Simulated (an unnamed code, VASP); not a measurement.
AgCl in VASP and in the unnamed code

```
CELL_PARAMETERS angstrom
1.88962 -5.61216 0.00000
1.88962 5.61216 0.00000
0.00000 0.00000 3.92404
ATOMIC_POSITIONS crystal
Ag 0.39656 0.60344 0.75000
Ag 0.60344 0.39656 0.25000
Cl 0.86545 0.13455 0.25000
Cl 0.13455 0.86545 0.75000
```

Change from the starting cell: equal xx and yy strain of +1 %, PAW files.

Alike in both runs: task electric field gradients; functional PBE; k mesh 9 × 9 × 8; occupations fermi-dirac, width 0.03 eV; no spin polarisation.

|  | VASP | unnamed code |
| --- | --- | --- |
| version | VASP 6.6.1 | unnamed code |
| potentials or method | VASP PAW PBE potentials, release 64 (Ag, Cl) | PAW with the unnamed code's default frozen-core files, scalar-relativistic |
| plane-wave cutoff (eV) | 520 | 420 |
| valence electrons in the cell | 36 | 52 |

The unnamed code gave:

```
pressure (GPa)                                                : 0.7
traceless stress, the component that is largest in VASP (GPa) : 0.26
rms of the force components (eV/Å)                            : 0.010
size of Vzz on the site where it differs most (V/Å²)          : 50.1
```

Question: Estimate VASP's values.

Answer: Pressure (GPa): 0.6; traceless stress, the component that is largest in VASP (GPa): 0.31; rms of the force components (eV/Å): 0.011; size of Vzz on the site where it differs most (V/Å²): 52.0.

Atom by atom the forces differ by 0.002 eV/Å (rms over components). With one functional, cell and mesh, what is left measures potentials, basis and numerics. VASP's potentials hold 36 valence electrons a cell and the unnamed code's 52, so a difference there can come from the potentials and not from the codes.

Cost of the runs:

|  | VASP | unnamed code |
| --- | --- | --- |
| wall time | not given | 19 s |
| run on | 1 core | 1 thread |
| processor | Intel Xeon Platinum 8375C (Ice Lake) | Arm Neoverse V2 |
| launch command | `mpirun -np 1 vasp_std > vasp.out` | `dft run input.yaml --threads 1 --pin off --max-ram 6144MiB --backend cpu --events-out ev --progress --plain --runs-dir out` |

Each run was timed once on a shared host, so it is rough. A run may also have computed things that aren't shown. The unnamed code was a development build. These times show the scale of the cost.
